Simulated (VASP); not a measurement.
# MgSe (P6_3mc) in VASP: notebook

Runs on MgSe. Level: PBEsol. Tasks: elastic constants.

Everything below comes from runs of VASP 6.6.1. Logs are shortened: lines on timing, memory, paths and dates and some standing lists are left out, and cuts for length are marked.

**1. The cell of the first run**

It takes space group P6_3mc (No. 186, hexagonal). The conventional cell has a = 4.219 Å, b = 4.219 Å, c = 6.785 Å, α = 90.00°, β = 90.00°, γ = 120.00°. Mg (site symmetry 3m) has 4 Se at 2.57 to 2.58 Å within 3.4 Å. Se (site symmetry 3m) has 4 Mg at 2.57 to 2.58 Å within 3.4 Å.

**2. Elastic constants, PBEsol**

INCAR reads:

```
  PREC = Accurate
  ENCUT = 600
  EDIFF = 1E-8
  ISMEAR = 0
  SIGMA = 0.01
  LREAL = False
  LASPH = True
  NELM = 120
  ALGO = Normal
  ISIF = 3
  LWAVE = False
  LCHARG = False
  GGA = PS
  NBANDS = 16
  IBRION = 6
  NFREE = 2
  POTIM = 0.015
  NSW = 1
  GGA_COMPAT = False
```

KPOINTS reads:

```
regular mesh
0
Gamma
  6 6 4
```

POSCAR reads:

```
MgSe
1.0
    4.2194985467      0.0000000000      0.0000000000
   -2.1097492734      3.6541929327      0.0000000000
    0.0000000000      0.0000000000      6.7847028091
Mg Se
2 2
Direct
    0.6666666667      0.3333333333      0.4976557338
    0.3333333333      0.6666666667      0.9976557338
    0.6666666667      0.3333333333      0.8773442662
    0.3333333333      0.6666666667      0.3773442662
```

Potentials or basis: VASP PAW PBE potentials, release 64 (Mg, Se).

The run is started by

```
cat potpaw_PBE.64/Mg/POTCAR potpaw_PBE.64/Se/POTCAR > POTCAR
mpirun -np 1 vasp_std > vasp.out
```

OUTCAR:

```text
PREC = Accurate
   ENCUT = 600
   EDIFF = 1E-8
   ISMEAR = 0
   LREAL = False
   LASPH = True
   NELM = 120
   ISIF = 3
   GGA = PS
   IBRION = 6
   NFREE = 2
   POTIM = 0.015
   NSW = 1

 ion  position               nearest neighbor table
   1  0.667  0.333  0.498-   4 2.57   4 2.57   4 2.57   3 2.58
   2  0.333  0.667  0.998-   3 2.57   3 2.57   3 2.57   4 2.58
   3  0.667  0.333  0.877-   2 2.57   2 2.57   2 2.57   1 2.58
   4  0.333  0.667  0.377-   1 2.57   1 2.57   1 2.57   2 2.58

  LATTYP: Found a hexagonal cell.
 ALAT       =     4.2194985467
 C/A-ratio  =     1.6079405489

  Lattice vectors:

 A1 = (   4.2194985467,   0.0000000000,   0.0000000000)
 A2 = (  -2.1097492734,   3.6541929327,   0.0000000000)
 A3 = (   0.0000000000,   0.0000000000,   6.7847028091)

Analysis of symmetry for initial positions (statically):
=====================================================================
 Subroutine PRICEL returns:
 Original cell was already a primitive cell.

 Routine SETGRP: Setting up the symmetry group for a
 hexagonal supercell.

 Subroutine GETGRP returns: Found 12 space group operations
 (whereof  6 operations were pure point group operations)
 out of a pool of 24 trial point group operations.

The static configuration has the point symmetry C_3v.
 The point group associated with its full space group is C_6v.

Analysis of symmetry for dynamics (positions and initial velocities):
=====================================================================
 Subroutine PRICEL returns:
 Original cell was already a primitive cell.

 Routine SETGRP: Setting up the symmetry group for a
 hexagonal supercell.

 Subroutine GETGRP returns: Found 12 space group operations
 (whereof  6 operations were pure point group operations)
 out of a pool of 24 trial point group operations.

The dynamic configuration has the point symmetry C_3v.
 The point group associated with its full space group is C_6v.

 Subroutine INISYM returns: Found 12 space group operations
 (whereof  6 operations are pure point group operations),
 and found     1 'primitive' translations

----------------------------------------------------------------------------------------

                                     Primitive cell

  volume of cell :     104.6124

  direct lattice vectors                    reciprocal lattice vectors
     4.219498547  0.000000000  0.000000000     0.236994986  0.136829119  0.000000000
    -2.109749273  3.654192933  0.000000000     0.000000000  0.273658238  0.000000000
     0.000000000  0.000000000  6.784702809     0.000000000  0.000000000  0.147390391

  length of vectors
     4.219498547  4.219498547  6.784702809     0.273658238  0.273658238  0.147390391

  position of ions in fractional coordinates (direct lattice)
     0.666666667  0.333333333  0.497655734
     0.333333333  0.666666667  0.997655734
     0.666666667  0.333333333  0.877344266
     0.333333333  0.666666667  0.377344266

  ion indices of the primitive-cell ions
   primitive index   ion index
                 1           1
                 2           2
                 3           3
[... 92 lines left out ...]
  Thomas-Fermi vector in A             =   1.995174
   LORBIT       =      0    0 simple, 1 ext, 2 COOP (PROOUT), +10 PAW based schemes
   GGA     = PS    functional components
   LHFCALC =     F    Hartree Fock is set to
   AEXX    =    0.0000 exact exchange contribution
   IVDW    =     0    specifies the selected vdW correction
   LEPSILON=     F    determine dielectric tensor
   LRPA    =     F    only Hartree local field effects (RPA)
 finite differences with symmetry
 non-spin polarized calculation
 Gauss-broadening in eV      SIGMA  =   0.01
  energy-cutoff  :      600.00
  volume of cell :      104.61
 maximum number of plane-waves:      3543
 NGX is ok and might be reduce to    36
   NGX = 17   NGY = 17   NGZ = 27

--------------------------------------- Ionic step        1  -------------------------------------------

 number of electron      15.9999999 magnetization

 Free energy of the ion-electron system (eV)
  ---------------------------------------------------
  ext. energy  EPLUGINS =         0.00000000
  ---------------------------------------------------
  free energy    TOTEN  =       -16.03423648 eV

  energy without entropy =      -16.03423648  energy(sigma->0) =      -16.03423648

------------------------ aborting loop because EDIFF is reached ----------------------------------------

  FORCE on cell =-STRESS in cart. coord.  units (eV):
  Direction    XX          YY          ZZ          XY          YZ          ZX
  --------------------------------------------------------------------------------------
  -------------------------------------------------------------------------------------
  Total        0.0066253      0.0066253     -0.0042562     -0.0000000      0.0000000     -0.0000000
  in kB        0.1014692      0.1014692     -0.0651849     -0.0000000      0.0000000     -0.0000000
  external PRESSURE =       0.0459178 kB  Pullay stress =       0.0000000 kB
[... 95 lines left out ...]
  FREE ENERGIE OF THE ION-ELECTRON SYSTEM (eV)
  ---------------------------------------------------
  free  energy   TOTEN  =       -16.0268773912 eV

  energy  without entropy=      -16.0268773912  energy(sigma->0) =      -16.02687739

[... ionic steps 4 to 18 ...]

--------------------------------------- Ionic step       19  -------------------------------------------

 number of electron      15.9999999 magnetization

------------------------ aborting loop because EDIFF is reached ----------------------------------------
[... 71 lines left out ...]
--------------------------------------- Ionic step       21  -------------------------------------------

 number of electron      16.0000000 magnetization

 Free energy of the ion-electron system (eV)
  ---------------------------------------------------
  ext. energy  EPLUGINS =         0.00000000
  ---------------------------------------------------
  free energy    TOTEN  =       -16.03349295 eV

  energy without entropy =      -16.03349295  energy(sigma->0) =      -16.03349295

 E-fermi :   0.7760     XC(G=0):  -8.3642

 val. band max:        0.6830722318   @ k =   0.0000   0.0000   0.0000
 cond. band min:       3.2170950959   @ k =   0.0000   0.0000   0.0000
 fundamental gap:      2.5340228642
 Fermi energy:         0.7759880080

 k-point     1 :       0.0000    0.0000    0.0000
  band No.  band energies     occupation
      1     -11.0371      2.00000
      2     -10.4387      2.00000
      3      -2.6397      2.00000
      4       0.1537      2.00000
      5       0.1537      2.00000
      6       0.6074      2.00000
[... 476 lines left out ...]
  FREE ENERGIE OF THE ION-ELECTRON SYSTEM (eV)
  ---------------------------------------------------
  free  energy   TOTEN  =       -16.0334929474 eV

  energy  without entropy=      -16.0334929474  energy(sigma->0) =      -16.03349295

 INTERNAL STRAIN TENSORS FROM STRAINED CELLS
 ============================================

 INTERNAL STRAIN TENSOR FOR ION    1 for displacements in x,y,z  (eV/Angst):
          X           Y           Z          XY          YZ          ZX
  --------------------------------------------------------------------------------
  x    -0.00000     0.00000    -0.00000     4.83610     0.00000    -3.42418
  y     4.83618    -4.84581     0.00000    -0.00003    -3.42120    -0.00002
  z    -3.36842    -3.37158     7.17365    -0.00000     0.00429    -0.00001

 INTERNAL STRAIN TENSORS FROM DISPLACED ATOMS
 ============================================

 INTERNAL STRAIN TENSOR FOR ION    1 for displacements in x,y,z  (eV/Angst):
          X           Y           Z          XY          YZ          ZX
  --------------------------------------------------------------------------------
  x    -0.00000     0.00000     0.00000     4.83304     0.00000    -3.43212
  y     4.83304    -4.83304     0.00000     0.00000    -3.43212     0.00000
  z    -3.35362    -3.35362     7.12608     0.00000    -0.00000     0.00000

 INTERNAL STRAIN TENSOR FOR ION    4 for displacements in x,y,z  (eV/Angst):
          X           Y           Z          XY          YZ          ZX
  --------------------------------------------------------------------------------
  x     0.00000    -0.00000     0.00000    -5.75486    -0.00000     3.42665
  y    -5.75486     5.75486    -0.00000    -0.00000     3.42665    -0.00000
  z     3.35509     3.35509    -7.12835    -0.00000     0.00000    -0.00000

 Eigenvectors and eigenvalues of the dynamical matrix
 ----------------------------------------------------

   1 f  =    8.668949 THz    54.468614 2PiTHz  289.165019 cm-1    35.851877 meV
             X         Y         Z           dx          dy          dz
      2.109749  1.218064  3.376446    -0.000000    0.000000    0.692977
     -0.000000  2.436129  6.768798    -0.000000    0.000000   -0.692977
      2.109749  1.218064  5.952520     0.000000   -0.000000   -0.140653
     -0.000000  2.436129  2.560169     0.000000   -0.000000    0.140653
[... 71 lines left out ...]
  12 f/i=    0.001138 THz     0.007151 2PiTHz    0.037963 cm-1     0.004707 meV
             X         Y         Z           dx          dy          dz
      2.109749  1.218064  3.376446     0.164417    0.300983   -0.000000
     -0.000000  2.436129  6.768798     0.164417    0.300983   -0.000000
      2.109749  1.218064  5.952520     0.296446    0.542675   -0.000000
     -0.000000  2.436129  2.560169     0.296446    0.542675   -0.000000

--------------------------------------------------------------------------------------------------------

 ELASTIC MODULI CONTR FROM IONIC RELAXATION (kBar)
 Direction    XX          YY          ZZ          XY          YZ          ZX
 --------------------------------------------------------------------------------
 XX        -259.5845    111.0853    157.7630      0.0000      0.0000     -0.0000
 YY         111.0853   -259.5845    157.7630      0.0000      0.0000      0.0000
 ZZ         157.7630    157.7630   -335.2092     -0.0000     -0.0000      0.0000
 XY           0.0000      0.0000     -0.0000   -185.3349      0.0000      0.0000
 YZ           0.0000     -0.0000     -0.0000      0.0000    -70.5531      0.0000
 ZX          -0.0000      0.0000      0.0000      0.0000      0.0000    -70.5531
 --------------------------------------------------------------------------------

 TOTAL ELASTIC MODULI (kBar)
 Direction    XX          YY          ZZ          XY          YZ          ZX
 --------------------------------------------------------------------------------
 XX         695.1719    411.3405    356.1286     -0.0000      0.0000     -0.0000
 YY         411.3405    695.1719    356.1286     -0.0000      0.0000      0.0000
 ZZ         356.1286    356.1286    686.2167     -0.0000     -0.0000      0.0000
 XY          -0.0000     -0.0000     -0.0000    141.9157      0.0000      0.0000
 YZ           0.0000     -0.0000     -0.0000      0.0000    137.2773     -0.0000
 ZX          -0.0000      0.0000      0.0000      0.0000     -0.0000    137.2773
 --------------------------------------------------------------------------------
```

It took 42 min on 1 thread of Oxide Virtual Turin-like, shared host; peak memory 0.41 GiB.

What came out:

| Item | Value |
| --- | --- |
| Elastic constants C11, C12, C44 | 70, 41, 14 GPa |
| Voigt bulk modulus | 48 GPa |
| Highest phonon frequency at Γ, LO-TO splitting left out | 289 cm⁻¹ |

Phonon frequencies in cm⁻¹ (negative: imaginary):
```csv
q point,frequencies
"(0.000, 0.000, 0.000)",0 0 0 54 54 160 261 269 269 273 273 289
```

Elastic tensor in Voigt notation (GPa, in the Cartesian axes of the cell as first typed):
```
70 41 36  0  0  0
41 70 36  0  0  0
36 36 69  0  0  0
 0  0  0 14  0  0
 0  0  0  0 14  0
 0  0  0  0  0 14
```

Clamped-ion elastic tensor (GPa):
```
 95  30  20   0   0   0
 30  95  20   0   0   0
 20  20 102   0   0   0
  0   0   0  21   0   0
  0   0   0   0  21   0
  0   0   0   0   0  33
```

Caveat: the PAW data sets were made with another functional, which shifts forces and pressure a little.

**3. Elastic constants, PBEsol**

INCAR reads:

```
SYSTEM = MgSe
ALGO = Normal ; EDIFF = 1E-8
ENCUT = 600 ; GGA = PS
GGA_COMPAT = .False. ; IBRION = 6
ISIF = 3 ; ISMEAR = 0
LASPH = .True. ; LCHARG = .False.
LREAL = .False. ; LWAVE = .False.
NELM = 120 ; NFREE = 2
NSW = 1 ; POTIM = 0.015
PREC = Accurate ; SIGMA = 0.01
```

KPOINTS reads:

```
k-points
0
Gamma
  6 6 4
  0 0 0
```

POSCAR is that of step 2.

Potentials or basis: VASP PAW PBE potentials, release 64 (Mg, Se).

The run is started by

```
cat potpaw_PBE.64/Mg/POTCAR potpaw_PBE.64/Se/POTCAR > POTCAR
mpirun -np 1 vasp_std > vasp.out
```

Wall time 29 min (1 thread of Oxide Virtual Turin-like, shared host); peak memory 0.41 GiB.

The run converged. Its results:

* Elastic constants C11, C12, C44: 69, 41, 14 GPa
* Voigt bulk modulus: 48 GPa
* Highest phonon frequency at Γ, LO-TO splitting left out: 289 cm⁻¹

Phonon frequencies in cm⁻¹ (negative: imaginary):
| q point | frequencies |
| --- | --- |
| (0.000, 0.000, 0.000) | 0 0 0 54 54 160 261 269 269 273 273 289 |

Elastic tensor in Voigt notation (GPa, in the Cartesian axes of the cell as first typed):
```
69 41 36  0  0  0
41 69 36  0  0  0
36 36 69  0  0  0
 0  0  0 14  0  0
 0  0  0  0 14  0
 0  0  0  0  0 14
```

Clamped-ion elastic tensor (GPa):
```
 95  30  20   0   0   0
 30  95  20   0   0   0
 20  20 102   0   0   0
  0   0   0  21   0   0
  0   0   0   0  21   0
  0   0   0   0   0  33
```

Caveat: the PAW data sets were made with another functional, which shifts forces and pressure a little.
